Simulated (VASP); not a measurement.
**SiGe2: single point with LDA**

SiGe2:

```
Si Ge
1.0
     0.00000    2.99472    2.99472
     2.99472    0.00000    2.99472
     2.99472    2.99472    0.00000
Si Ge
1 2
Direct
  0.00000 0.00000 0.00000
  0.25000 0.25000 0.25000
  0.75000 0.75000 0.75000
```

```json
{
 "Program": "VASP 6.6.1",
 "Task": "single point",
 "Functional": "LDA",
 "Potentials or basis": "VASP PAW LDA potentials, release 64 (Si, Ge_d)",
 "Cutoff": "500 eV",
 "k mesh": "6 × 6 × 6",
 "Occupations": "gaussian, width 0.05 eV",
 "Spin": "no spin polarisation",
 "Dipole correction": "no",
 "Further INCAR settings": "ALGO = Normal; EDIFF = 1e-06; NBANDS = 23"
}
```

The pressure is 3.6 GPa and the band gap on the k mesh is zero (bands 16 and 17 overlap by 2.17 eV).

Levels at points of the mesh, in eV from the Fermi level:
```csv
k point,band 14,band 15,band 16,band 17,band 18,band 19
"(0.00, 0.00, 0.00)",-1.75,-1.75,-1.04,-1.04,-1.04,-0.53
"(0.50, 0.00, 0.00)",-2.94,-2.94,-0.80,-0.80,0.32,5.92
"(0.50, 0.50, 0.00)",-5.04,-5.04,-1.34,4.57,4.57,5.87
```

It took 12 s on 1 thread of Intel(R) Xeon(R) Processor (Emerald Rapids), on a shared host, peak memory 0.15 GiB.

Caveat: the cell stands under pressure.
